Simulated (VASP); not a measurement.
# SnO2 (P4_2/mnm) in VASP: a series of runs, part 2 of 2

VASP 6.6.1. Earlier steps stand in the parts before.

**3. Single point, PBE (13.33 Å³/atom)**

This run uses another cell than the first one, of 13.33 Å³/atom.

Contents of INCAR:

```
PREC     = Accurate       # precision mode
ENCUT    = 520            # plane-wave cutoff, eV
EDIFF    = 1E-6           # SCF threshold, eV
ISMEAR   = 0              # smearing method
SIGMA    = 0.02           # smearing width, eV
LREAL    = F              # projectors in reciprocal space
LASPH    = T              # aspherical terms in the spheres
NELM     = 80             # most SCF steps
ALGO     = Normal         # electronic algorithm
ISIF     = 2              # what is computed and relaxed
LWAVE    = F              # write WAVECAR
LCHARG   = F              # write CHGCAR
GGA      = PE             # functional
NBANDS   = 64             # bands
```

Contents of KPOINTS:

```
Automatic mesh
0
Gamma
  6 6 6
```

Contents of POSCAR:

```
SnO2
1.0
   -3.2648152465      3.5000934172      3.5000934172
    3.2648152465     -3.5000934172      3.5000934172
    3.2648152465      3.5000934172     -3.5000934172
Sn O
4 8
Direct
    1.0000000000      0.2500000000      0.7500000000
    0.0000000000      0.7500000000      0.2500000000
    0.5000000000      0.5000000000      0.5000000000
    0.5000000000      0.0000000000      0.0000000000
    0.1916699449      0.1916699449      0.5000000000
    0.6916699449      0.7500000000      0.9416699449
    0.1916699449      0.6916699449      1.0000000000
    0.3083300551      0.7500000000      0.5583300551
    0.6916699449      0.2500000000      0.4416699449
    0.3083300551      0.2500000000      0.0583300551
    0.8083300551      0.3083300551      0.0000000000
    0.8083300551      0.8083300551      0.5000000000
```

Potentials or basis: VASP PAW PBE potentials, release 64 (Sn_d, O).

The run is started by

```
$ cat potpaw_PBE.64/Sn_d/POTCAR potpaw_PBE.64/O/POTCAR > POTCAR
$ mpirun -np 1 vasp_std > vasp.out
```

OUTCAR:

```text
PREC = Accurate
   ENCUT = 520
   EDIFF = 1E-6
   ISMEAR = 0
   LREAL = F
   LASPH = T
   NELM = 80
   ISIF = 2
   GGA = PE

 ion  position               nearest neighbor table
   1  0.000  0.250  0.750-   5 2.11   7 2.11  11 2.11  12 2.11   9 2.16  10 2.16   2 3.26   2 3.26

   2  0.000  0.750  0.250-   5 2.11   7 2.11  11 2.11  12 2.11   6 2.16   8 2.16   1 3.26   1 3.26

   3  0.500  0.500  0.500-   6 2.11   8 2.11   9 2.11  10 2.11   5 2.16  12 2.16   4 3.26   4 3.26

   4  0.500  0.000  0.000-   6 2.11   8 2.11   9 2.11  10 2.11   7 2.16  11 2.16   3 3.26   3 3.26

   5  0.192  0.192  0.500-   1 2.11   2 2.11   3 2.16
   6  0.692  0.750  0.942-   3 2.11   4 2.11   2 2.16
   7  0.192  0.692  0.000-   1 2.11   2 2.11   4 2.16
   8  0.308  0.750  0.558-   3 2.11   4 2.11   2 2.16
   9  0.692  0.250  0.442-   3 2.11   4 2.11   1 2.16
  10  0.308  0.250  0.058-   3 2.11   4 2.11   1 2.16
  11  0.808  0.308  0.000-   1 2.11   2 2.11   4 2.16
  12  0.808  0.808  0.500-   1 2.11   2 2.11   3 2.16

  LATTYP: Found a body centered tetragonal cell.
 ALAT       =     7.0001868344
 C/A-ratio  =     0.9327794597

  Lattice vectors:

 A1 = (  -3.2648152465,   3.5000934172,  -3.5000934172)
 A2 = (  -3.2648152465,  -3.5000934172,   3.5000934172)
 A3 = (   3.2648152465,   3.5000934172,   3.5000934172)

Analysis of symmetry for initial positions (statically):
=====================================================================
 Subroutine PRICEL returns following result:

  LATTYP: Found a simple tetragonal cell.
 ALAT       =     4.9498795802
 C/A-ratio  =     0.6595746813

  Lattice vectors:

 A1 = (   0.0000000000,  -3.5000934172,  -3.5000934172)
 A2 = (   0.0000000000,   3.5000934172,  -3.5000934172)
 A3 = (   3.2648152465,   0.0000000000,   0.0000000000)

   2 primitive cells build up your supercell.

 Routine SETGRP: Setting up the symmetry group for a
 body centered tetragonal supercell.

 Subroutine GETGRP returns: Found 16 space group operations
 (whereof  4 operations were pure point group operations)
 out of a pool of 16 trial point group operations.

The static configuration has the point symmetry C_2h.
 The point group associated with its full space group is D_4h.

Analysis of symmetry for dynamics (positions and initial velocities):
=====================================================================
 Subroutine PRICEL returns following result:

  LATTYP: Found a simple tetragonal cell.
 ALAT       =     4.9498795802
 C/A-ratio  =     0.6595746813

  Lattice vectors:

 A1 = (   0.0000000000,  -3.5000934172,  -3.5000934172)
 A2 = (   0.0000000000,   3.5000934172,  -3.5000934172)
 A3 = (   3.2648152465,   0.0000000000,   0.0000000000)

   2 primitive cells build up your supercell.

 Routine SETGRP: Setting up the symmetry group for a
 body centered tetragonal supercell.

 Subroutine GETGRP returns: Found 16 space group operations
[... 72 lines left out ...]
  0.500000  0.000000  0.000000      2.000000
  0.000000  0.166667  0.000000      8.000000
  0.166667  0.166667  0.000000     16.000000
[... 16 lines left out ...]
  0.166667 -0.166667  0.166667      4.000000
  0.333333 -0.166667  0.166667      8.000000
 [... further k-points ...]
   k-points           NKPTS =     30   k-points in BZ     NKDIM =     30   number of bands    NBANDS=     64
   number of dos      NEDOS =    301   number of ions     NIONS =     12
   total plane-waves  NPLWV = 110592
   dimension x,y,z NGX =    48 NGY =   48 NGZ =   48
   dimension x,y,z NGXF=    96 NGYF=   96 NGZF=   96
   ions per type =               4   8
   NGX,Y,Z   is equivalent  to a cutoff of  13.46, 13.46, 13.46 a.u.
   NGXF,Y,Z  is equivalent  to a cutoff of  26.92, 26.92, 26.92 a.u.
 SYSTEM =  unknown system
   PREC   = accura    normal or accurate (medium, high low for compatibility)
   ISTART =      0    job   : 0-new  1-cont  2-samecut
   ICHARG =      2    charge: 1-file 2-atom 10-const
   ISPIN  =      1    spin polarized calculation?
   LNONCOLLINEAR =      F non collinear calculations
   LSORBIT =      F    spin-orbit coupling
   LASPH  =      T    aspherical Exc in radial PAW
   ENCUT  =  520.0 eV  38.22 Ry    6.18 a.u.  11.03 11.03 11.03*2*pi/ulx,y,z
   NELM   =     80;   NELMIN=  2; NELMDL= -5     # of ELM steps
   EDIFF  = 0.1E-05   stopping-criterion for ELM
   LREAL  =      F    real-space projection
   EDIFFG = 0.1E-04   stopping-criterion for IOM
   NSW    =      0    number of steps for IOM
   IBRION =     -1    ionic relax: 0-MD 1-quasi-New 2-CG
   NFREE  =      0    steps in history (QN), initial steepest desc. (CG)
   ISIF   =      2    stress and relaxation
   ISYM   =      2    0-nonsym 1-usesym 2-fastsym
   POTIM  = 0.5000    time-step for ionic-motion
   TEBEG  =    0.0;   TEEND  =   0.0 temperature during run
   PSTRESS=    0.0 pullay stress
   NELECT =     104.0000    total number of electrons
   NUPDOWN=      -1.0000    fix difference up-down
   EMIN   =  10.00;   EMAX   =-10.00  energy-range for DOS
   EFERMI =   0.00;   METHOD = LEGACY
   ISMEAR =     0;   SIGMA  =   0.02  broadening in eV -4-tet -1-fermi 0-gaus
   EFERMI_NEDOS =   21; number of points for ismear=-14 and -15
   IALGO  =     38    algorithm
   IMIX   =      4    mixing-type and parameters
     AMIX     =   0.40;   BMIX     =  1.00
     AMIX_MAG =   1.60;   BMIX_MAG =  1.00
  volume/ion in A,a.u.               =      13.33        89.97
  Fermi-wavevector in a.u.,A,eV,Ry     =   1.418165  2.679943 27.363914  2.011191
  Thomas-Fermi vector in A             =   2.539319
   LORBIT       =      0    0 simple, 1 ext, 2 COOP (PROOUT), +10 PAW based schemes
   GGA     = PE    functional components
   LHFCALC =     F    Hartree Fock is set to
   AEXX    =    0.0000 exact exchange contribution
   IVDW    =     0    specifies the selected vdW correction
   LEPSILON=     F    determine dielectric tensor
   LRPA    =     F    only Hartree local field effects (RPA)
 non-spin polarized calculation
 Gauss-broadening in eV      SIGMA  =   0.02
  energy-cutoff  :      520.00
  volume of cell :      159.98
 maximum number of plane-waves:      4336
 NGX is ok and might be reduce to    48

 number of electron     103.9999999 magnetization

 Free energy of the ion-electron system (eV)
  ---------------------------------------------------
  ext. energy  EPLUGINS =         0.00000000
  ---------------------------------------------------
  free energy    TOTEN  =       -74.41199898 eV

  energy without entropy =      -74.41199898  energy(sigma->0) =      -74.41199898

 E-fermi :   4.9705     XC(G=0): -10.6638

 val. band max:        4.8773097303   @ k =   0.0000   0.0000   0.0000
 cond. band min:       5.0681804911   @ k =   0.0000   0.0000   0.0000
 fundamental gap:      0.1908707608
 Fermi energy:         4.9704592485

 k-point     1 :       0.0000    0.0000    0.0000
  band No.  band energies     occupation
      1     -16.1021      2.00000
      2     -15.9682      2.00000
      3     -15.9682      2.00000
      4     -15.5876      2.00000
      5     -15.5579      2.00000
      6     -15.5579      2.00000
[... 1597 lines left out ...]
     63      14.9251      0.00000
     64      15.0958      0.00000

 [... further k-points ...]

------------------------ aborting loop because EDIFF is reached ----------------------------------------

  FORCE on cell =-STRESS in cart. coord.  units (eV):
  Direction    XX          YY          ZZ          XY          YZ          ZX
  --------------------------------------------------------------------------------------
  -------------------------------------------------------------------------------------
  Total       -7.5592661     -7.7696756     -7.7696756      0.0000000      0.0000000      0.0000000
  in kB      -75.7028700    -77.8100325    -77.8100325      0.0000000      0.0000000      0.0000000
  external PRESSURE =     -77.1076450 kB  Pullay stress =       0.0000000 kB

 VOLUME and BASIS-vectors are now :
 -----------------------------------------------------------------------------
  energy-cutoff  :      520.00
  volume of cell :      159.98
      direct lattice vectors                 reciprocal lattice vectors
    -3.264815246  3.500093417  3.500093417     0.000000000  0.142853330  0.142853330
     3.264815246 -3.500093417  3.500093417     0.153148023  0.000000000  0.142853330
     3.264815246  3.500093417 -3.500093417     0.153148023  0.142853330  0.000000000

 POSITION                                       TOTAL-FORCE (eV/Angst)
 -----------------------------------------------------------------------------------
      3.26482      1.75005     -1.75005         0.000000     -0.000000      0.000000
      3.26482     -1.75005      1.75005         0.000000     -0.000000      0.000000
      1.63241      1.75005      1.75005         0.000000     -0.000000      0.000000
     -1.63241      1.75005      1.75005         0.000000     -0.000000      0.000000
      1.63241      1.75005     -0.40832         0.000000     -0.000000      0.022730
      3.26482      3.09177      1.75005         0.000000      0.022730      0.000000
      1.63241     -1.75005      3.09177         0.000000     -0.000000      0.022730
      3.26482      0.40832      1.75005        -0.000000     -0.022730      0.000000
      0.00000      3.09177      1.75005         0.000000      0.022730      0.000000
      0.00000      0.40832      1.75005        -0.000000     -0.022730      0.000000
     -1.63241      1.75005      3.90841        -0.000000     -0.000000     -0.022730
      1.63241      1.75005      3.90841        -0.000000     -0.000000     -0.022730
 -----------------------------------------------------------------------------------
    total drift:                                0.000000     -0.000000     -0.000000

  FREE ENERGIE OF THE ION-ELECTRON SYSTEM (eV)
  ---------------------------------------------------
  free  energy   TOTEN  =       -74.4119989839 eV

  energy  without entropy=      -74.4119989839  energy(sigma->0) =      -74.41199898
```

Run time: 5.4 min. Hardware: 1 thread of Intel Xeon Platinum 8124M at 3.00GHz (Skylake/Cascade Lake), shared host; peak memory 0.44 GiB.

Results:

```
Free energy            : -74.4120 eV
Pressure               : -7.7 GPa
Largest force          : 0.023 eV/Å
Band gap on the k mesh : 0.19 eV
```

Forces on the atoms (eV/Å):
```
Sn   0.000  0.000  0.000
Sn   0.000  0.000  0.000
Sn   0.000  0.000  0.000
Sn   0.000  0.000  0.000
O    0.000  0.000  0.023
O    0.000  0.023  0.000
O    0.000  0.000  0.023
O    0.000 -0.023  0.000
O    0.000  0.023  0.000
O    0.000 -0.023  0.000
O    0.000  0.000 -0.023
O    0.000  0.000 -0.023
```

Caveat: the cell stands under tension; semilocal functionals underestimate gaps, and a narrow one can read as zero; spin-orbit coupling is left out, which moves the levels of the heavy elements.
